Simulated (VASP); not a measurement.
# SiO2 (P1) in VASP: single point with PBE

Aim: the single point of SiO2 with PBE.

Program: VASP 6.6.1. These are calculated values, not measurements. Logs are shortened: lines on timing, memory, paths and dates and some standing lists are left out, and cuts for length are marked.

**1. The cell of the first run**

The typed cell holds 6 atoms: a = 5.074 Å, b = 4.994 Å, c = 5.042 Å, α = 122.96°, β = 123.41°, γ = 83.94°.

**2. Single point, PBE**

File INCAR:

```
SYSTEM = SiO2
PREC = Accurate
ENCUT = 520
EDIFF = 1E-6
ISMEAR = 0
SIGMA = 0.02
LREAL = .False.
LASPH = .True.
NELM = 60
ALGO = Normal
ISIF = 2
LWAVE = .False.
LCHARG = .True.
GGA = PE
LELF = .True.
LVHAR = .True.
NBANDS = 25
```

File KPOINTS:

```
Automatic mesh
0
Gamma
  6 6 8
  0 0 0
```

File POSCAR:

```
SiO2
1.0
   -2.3885848797      2.4146137571      3.7697606263
    2.3704856368     -2.3478870885      3.7159729780
    2.4211115729      2.3804137817     -3.7274496093
Si O
2 4
Direct
   -0.0307515946     -0.0022305666     -0.0007496808
    0.7266070421      0.2897720004      0.5390523173
    0.9500067252      0.6383290985      0.8484468233
    0.3664321211      0.2330867362      0.3625046623
    0.7375185214      0.1218099156      0.1393711296
    0.8822663358      0.0196771364      0.6449320950
```

Potentials or basis: VASP PAW PBE potentials, release 64 (Si, O).

The run is started by

```console
> cat potpaw_PBE.64/Si/POTCAR potpaw_PBE.64/O/POTCAR > POTCAR
> mpirun -np 1 vasp_std > vasp.out
```

OUTCAR:

```text
SYSTEM = SiO2
   PREC = Accurate
   ENCUT = 520
   EDIFF = 1E-6
   ISMEAR = 0
   LREAL = .False.
   LASPH = .True.
   NELM = 60
   ISIF = 2
   GGA = PE

 ion  position               nearest neighbor table
   1  0.969  0.998  0.999-   3 1.51   5 1.60   6 1.65   4 1.70   2 2.87   2 3.03   2 3.11
   2  0.727  0.290  0.539-   4 1.50   3 1.50   6 1.68   5 1.74   1 2.87   1 3.03   1 3.11
   3  0.950  0.638  0.848-   2 1.50   1 1.51
   4  0.366  0.233  0.363-   2 1.50   1 1.70
   5  0.738  0.122  0.139-   1 1.60   2 1.74
   6  0.882  0.020  0.645-   1 1.65   2 1.68

  LATTYP: Found a triclinic cell.
 ALAT       =     5.0741297286
 B/A-ratio  =     1.3269236942
 C/A-ratio  =     0.9936731632
 COS(alpha) =     0.0113706310
 COS(beta)  =     0.5506136748
 COS(gamma) =     0.6752660959

  Lattice vectors:

 A1 = (  -2.3885848797,   2.4146137571,   3.7697606263)
 A2 = (  -4.7590705165,   4.7625008456,   0.0537876483)
 A3 = (  -2.4211115729,  -2.3804137817,   3.7274496093)

Analysis of symmetry for initial positions (statically):
=====================================================================
 Subroutine PRICEL returns:
 Original cell was already a primitive cell.

 Routine SETGRP: Setting up the symmetry group for a
 triclinic supercell.

 Subroutine GETGRP returns: Found  1 space group operations
 (whereof  1 operations were pure point group operations)
 out of a pool of  2 trial point group operations.

The static configuration has the point symmetry C_1 .

Analysis of symmetry for dynamics (positions and initial velocities):
=====================================================================
 Subroutine PRICEL returns:
 Original cell was already a primitive cell.

 Routine SETGRP: Setting up the symmetry group for a
 triclinic supercell.

 Subroutine GETGRP returns: Found  1 space group operations
 (whereof  1 operations were pure point group operations)
 out of a pool of  2 trial point group operations.

The dynamic configuration has the point symmetry C_1 .

 Subroutine INISYM returns: Found  1 space group operations
 (whereof  1 operations are pure point group operations),
 and found     1 'primitive' translations

----------------------------------------------------------------------------------------

                                     Primitive cell

  volume of cell :      85.9843

  direct lattice vectors                    reciprocal lattice vectors
    -2.388584880  2.414613757  3.769760626    -0.001092322  0.207394354  0.131736119
     2.370485637 -2.347887088  3.715972978     0.209037566 -0.002601421  0.134116048
     2.421111573  2.380413782 -3.727449609     0.207289229  0.207155117 -0.001345358

  length of vectors
     5.074129729  4.994019534  5.042026538     0.245699036  0.248375896  0.293059511

  position of ions in fractional coordinates (direct lattice)
     0.969248405  0.997769433  0.999250319
     0.726607042  0.289772000  0.539052317
     0.950006725  0.638329099  0.848446823
     0.366432121  0.233086736  0.362504662
     0.737518521  0.121809916  0.139371130
     0.882266336  0.019677136  0.644932095

  ion indices of the primitive-cell ions
   primitive index   ion index
                 1           1
                 2           2
                 3           3
                 4           4
                 5           5
                 6           6

----------------------------------------------------------------------------------------

 KPOINTS: Automatic mesh

Automatic generation of k-mesh.
 Grid dimensions read from file:
 generate k-points for:    6    6    8

 Generating k-lattice:

  Cartesian coordinates                     Fractional coordinates (reciprocal lattice)
    -0.000182054  0.034565726  0.021956020     0.166666667 -0.000000000  0.000000000
     0.034839594 -0.000433570  0.022352675     0.000000000  0.166666667  0.000000000
     0.025911154  0.025894390 -0.000168170     0.000000000  0.000000000  0.125000000

  Length of vectors
     0.040949839  0.041395983  0.036632439

  Shift w.r.t. Gamma in fractional coordinates (k-lattice)
     0.000000000  0.000000000  0.000000000

 Subroutine IBZKPT returns following result:
 ===========================================

 Found    148 irreducible k-points:

 Following reciprocal coordinates:
            Coordinates               Weight
  0.000000  0.000000  0.000000      1.000000
  0.166667 -0.000000  0.000000      2.000000
  0.333333  0.000000  0.000000      2.000000
  0.500000  0.000000  0.000000      1.000000
  0.000000  0.166667  0.000000      2.000000
  0.166667  0.166667  0.000000      2.000000
[... 16 lines left out ...]
  0.333333  0.000000  0.125000      2.000000
  0.500000  0.000000  0.125000      2.000000
 [... further k-points ...]
   k-points           NKPTS =    148   k-points in BZ     NKDIM =    148   number of bands    NBANDS=     25
   number of dos      NEDOS =    301   number of ions     NIONS =      6
   total plane-waves  NPLWV =  64000
   dimension x,y,z NGX =    40 NGY =   40 NGZ =   40
   dimension x,y,z NGXF=    80 NGYF=   80 NGZF=   80
   ions per type =               2   4
   NGX,Y,Z   is equivalent  to a cutoff of  13.11, 13.32, 13.19 a.u.
   NGXF,Y,Z  is equivalent  to a cutoff of  26.21, 26.63, 26.38 a.u.
 SYSTEM =  SiO2
   PREC   = accura    normal or accurate (medium, high low for compatibility)
   ISTART =      0    job   : 0-new  1-cont  2-samecut
   ICHARG =      2    charge: 1-file 2-atom 10-const
   ISPIN  =      1    spin polarized calculation?
   LNONCOLLINEAR =      F non collinear calculations
   LSORBIT =      F    spin-orbit coupling
   LASPH  =      T    aspherical Exc in radial PAW
   ENCUT  =  520.0 eV  38.22 Ry    6.18 a.u.   9.43  9.29  9.37*2*pi/ulx,y,z
   NELM   =     60;   NELMIN=  2; NELMDL= -5     # of ELM steps
   EDIFF  = 0.1E-05   stopping-criterion for ELM
   LREAL  =      F    real-space projection
   EDIFFG = 0.1E-04   stopping-criterion for IOM
   NSW    =      0    number of steps for IOM
   IBRION =     -1    ionic relax: 0-MD 1-quasi-New 2-CG
   NFREE  =      0    steps in history (QN), initial steepest desc. (CG)
   ISIF   =      2    stress and relaxation
   ISYM   =      2    0-nonsym 1-usesym 2-fastsym
   POTIM  = 0.5000    time-step for ionic-motion
   TEBEG  =    0.0;   TEEND  =   0.0 temperature during run
   PSTRESS=    0.0 pullay stress
   NELECT =      32.0000    total number of electrons
   NUPDOWN=      -1.0000    fix difference up-down
   EMIN   =  10.00;   EMAX   =-10.00  energy-range for DOS
   EFERMI =   0.00;   METHOD = LEGACY
   ISMEAR =     0;   SIGMA  =   0.02  broadening in eV -4-tet -1-fermi 0-gaus
   EFERMI_NEDOS =   21; number of points for ismear=-14 and -15
   IALGO  =     38    algorithm
   IMIX   =      4    mixing-type and parameters
     AMIX     =   0.40;   BMIX     =  1.00
     AMIX_MAG =   1.60;   BMIX_MAG =  1.00
  volume/ion in A,a.u.               =      14.33        96.71
  Fermi-wavevector in a.u.,A,eV,Ry     =   1.177566  2.225277 18.866669  1.386661
  Thomas-Fermi vector in A             =   2.313910
   LORBIT       =      0    0 simple, 1 ext, 2 COOP (PROOUT), +10 PAW based schemes
   GGA     = PE    functional components
   LHFCALC =     F    Hartree Fock is set to
   AEXX    =    0.0000 exact exchange contribution
   IVDW    =     0    specifies the selected vdW correction
   LEPSILON=     F    determine dielectric tensor
   LRPA    =     F    only Hartree local field effects (RPA)
 non-spin polarized calculation
 Gauss-broadening in eV      SIGMA  =   0.02
  energy-cutoff  :      520.00
  volume of cell :       85.98
 maximum number of plane-waves:      2334
 NGX is ok and might be reduce to    40
   NGX = 19   NGY = 19   NGZ = 19

 number of electron      32.0000001 magnetization

 Free energy of the ion-electron system (eV)
  ---------------------------------------------------
  ext. energy  EPLUGINS =         0.00000000
  ---------------------------------------------------
  free energy    TOTEN  =       -46.15648699 eV

  energy without entropy =      -46.15648699  energy(sigma->0) =      -46.15648699

 E-fermi :   0.1247     XC(G=0):  -8.3956

 val. band max:        0.0422727168   @ k =   0.0000   0.0000   0.0000
 cond. band min:       5.6936145569   @ k =   0.0000   0.0000   0.0000
 fundamental gap:      5.6513418401
 Fermi energy:         0.1246950810

 k-point     1 :       0.0000    0.0000    0.0000
  band No.  band energies     occupation
      1     -19.9177      2.00000
      2     -17.9661      2.00000
      3     -16.9725      2.00000
      4     -16.5206      2.00000
      5      -9.4382      2.00000
      6      -5.9933      2.00000
[... 17 lines left out ...]
     24      13.2198      0.00000
     25      13.7775      0.00000

 k-point     2 :       0.1667   -0.0000    0.0000
  band No.  band energies     occupation
      1     -19.8635      2.00000
      2     -17.9891      2.00000
      3     -17.0612      2.00000
      4     -16.5284      2.00000
      5      -9.2398      2.00000
      6      -6.0342      2.00000
[... 17 lines left out ...]
     24      13.1990      0.00000
     25      13.6235      0.00000

 k-point     3 :       0.3333    0.0000    0.0000
  band No.  band energies     occupation
      1     -19.7421      2.00000
      2     -18.0516      2.00000
      3     -17.2304      2.00000
      4     -16.5435      2.00000
      5      -8.7928      2.00000
      6      -6.1837      2.00000
[... 552 lines left out ...]
 k-point    23 :       0.3333    0.0000    0.1250
  band No.  band energies     occupation
      1     -19.6635      2.00000
      2     -18.1243      2.00000
      3     -17.2653      2.00000
      4     -16.5803      2.00000
      5      -8.5033      2.00000
      6      -6.4089      2.00000
[... 17 lines left out ...]
     24      12.8854      0.00000
     25      14.0055      0.00000

 k-point    24 :       0.5000    0.0000    0.1250
  band No.  band energies     occupation
      1     -19.6836      2.00000
      2     -18.0665      2.00000
      3     -17.2929      2.00000
      4     -16.5884      2.00000
      5      -8.5561      2.00000
      6      -6.2916      2.00000
[... 17 lines left out ...]
     24      13.3864      0.00000
     25      13.8294      0.00000

 [... further k-points ...]

------------------------ aborting loop because EDIFF is reached ----------------------------------------

  FORCE on cell =-STRESS in cart. coord.  units (eV):
  Direction    XX          YY          ZZ          XY          YZ          ZX
  --------------------------------------------------------------------------------------
  -------------------------------------------------------------------------------------
  Total        7.6446978      4.6095479      6.3921292     -2.3830530      2.8431974      6.7966443
  in kB      142.4465469     85.8914502    119.1069629    -44.4043282     52.9783730    126.6444459
  external PRESSURE =     115.8149866 kB  Pullay stress =       0.0000000 kB

 VOLUME and BASIS-vectors are now :
 -----------------------------------------------------------------------------
  energy-cutoff  :      520.00
  volume of cell :       85.98
      direct lattice vectors                 reciprocal lattice vectors
    -2.388584880  2.414613757  3.769760626    -0.001092322  0.207394354  0.131736119
     2.370485637 -2.347887088  3.715972978     0.209037566 -0.002601421  0.134116048
     2.421111573  2.380413782 -3.727449609     0.207289229  0.207155117 -0.001345358

 POSITION                                       TOTAL-FORCE (eV/Angst)
 -----------------------------------------------------------------------------------
      2.46936      2.37634      3.63686         4.045535     -0.755860      4.430022
      0.25644      2.35729      1.80663        -8.026958      2.028054     -0.165845
      1.29816      2.81483      2.79077        -0.411472      3.096268     -0.029202
      0.55494      1.20044      0.89629         1.360204     -4.169476     -3.783658
     -1.13544      1.82659      2.71341         1.577850      0.183599     -0.222428
     -0.49927      3.61934      0.99510         1.454842     -0.382585     -0.228889
 -----------------------------------------------------------------------------------
    total drift:                                0.000509      0.000187      0.000002

  FREE ENERGIE OF THE ION-ELECTRON SYSTEM (eV)
  ---------------------------------------------------
  free  energy   TOTEN  =       -46.1564869853 eV

  energy  without entropy=      -46.1564869853  energy(sigma->0) =      -46.15648699
```

Run time: 5.3 min. Hardware: 1 thread of Intel Xeon Platinum 8375C at 2.90GHz (Ice Lake), shared host; peak memory 0.39 GiB.

Results:

```yaml
Free_energy: -46.1565 eV
Pressure: 11.6 GPa
Largest_force: 8.281 eV/Å
Band_gap_on_the_k_mesh: 5.65 eV, direct
```

Forces on the atoms (eV/Å):
```
Si   4.046 -0.756  4.430
Si  -8.027  2.028 -0.166
O   -0.411  3.096 -0.029
O    1.360 -4.169 -3.784
O    1.578  0.184 -0.222
O    1.455 -0.383 -0.229
```

Stress tensor (GPa, compression positive):
```
14.24 -4.44 12.66
-4.44  8.59  5.30
12.66  5.30 11.91
```

Caveat: forces of over 1 eV/Å act on the atoms, so gaps and moduli don't describe the material at rest. A k mesh can miss the band edges.
